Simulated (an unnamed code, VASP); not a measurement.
**One calculation of Si2Br3, two programs**

The input INCAR:

```
PREC = Accurate
ENCUT = 520
EDIFF = 1E-6
ISMEAR = 0
SIGMA = 0.1
LREAL = False
LASPH = True
NELM = 60
ALGO = Normal
ISIF = 2
LWAVE = False
LCHARG = False
GGA = PE
NBANDS = 22
```

KPOINTS

```
Automatic mesh
0
Gamma
  6 6 2
```

File POSCAR:

```
Si2Br3
1.0
    4.5267759300      0.0000000000      0.0000000000
   -2.2633879600      3.9203029500      0.0000000000
    0.0000000000      0.0000000000      8.0397143700
Si Br
2 3
Direct
    0.3333333300      0.6666666700      0.4326587900
    0.6666666700      0.3333333300      0.5673412100
    0.5000000000      0.0000000000      0.0000000000
    0.0000000000      0.5000000000      0.0000000000
    0.5000000000      0.5000000000      0.0000000000
```

Input for the unnamed code:

```yaml
crystal:
  lattice:
    - [4.52677593, 0.0, 0.0]
    - [-2.26338796, 3.92030295, 0.0]
    - [0.0, 0.0, 8.03971437]
  atoms:
    - { symbol: Si, position: [0.33333333, 0.66666667, 0.43265879] }
    - { symbol: Si, position: [0.66666667, 0.33333333, 0.56734121] }
    - { symbol: Br, position: [0.5, 0.0, 0.0] }
    - { symbol: Br, position: [0.0, 0.5, 0.0] }
    - { symbol: Br, position: [0.5, 0.5, 0.0] }
basis:
  ecutwfc: 420
kpoints:
  mp_grid: { grid: [6, 6, 2] }
hamiltonian:
  xc: pbe
scf:
  occupations: { method: gaussian, width: 0.1 }
  lower_state_search: "off"
output:
  forces: true
  stress: true
  eigenvalues: true
```

Alike in both runs: task single point; functional PBE; k mesh 6 × 6 × 2; occupations gaussian, width 0.1 eV; no spin polarisation.

|  | VASP | unnamed code |
| --- | --- | --- |
| version | VASP 6.6.1 | unnamed code |
| potentials or method | VASP PAW PBE potentials, release 64 (Si, Br) | scalar-relativistic, plane waves, PAW |
| plane-wave cutoff (eV) | 520 | 420 |
| valence electrons in the cell | 29 | 29 |

The unnamed code gave:

| Item | Value |
| --- | --- |
| gap on the k mesh at the Fermi level (eV) | none |
| pressure (GPa) | 27.7 |
| traceless stress, the component that is largest in VASP (GPa) | -29.60 |
| rms of the force components (eV/Å) | 0.823 |

Q: Estimate VASP's values.

A: gap on the k mesh at the Fermi level (eV): none; pressure (GPa): 27.8; traceless stress, the component that is largest in VASP (GPa): -29.68; rms of the force components (eV/Å): 0.824.

Atom by atom the forces differ by 0.001 eV/Å (rms over components). A gap of «none» marks a metal or a gap that the smearing closes. The functional is the same, so the differences come from potentials, cutoffs and numerics.

The k mesh is coarse, so the values compare programs but aren't converged.

Time and hardware:

- unnamed code: 6.5 s of wall time on 1 thread of an Intel Xeon at 2.5 GHz (Skylake/Cascade Lake), started by `dft run input.yaml --threads 1 --pin off --max-ram 2560MiB --backend cpu --events-out ev --progress --plain --runs-dir out`.

Each time is that of a single run on a host shared with other jobs, which can slow it. A run may also have computed things that aren't shown. The unnamed code was a development build.
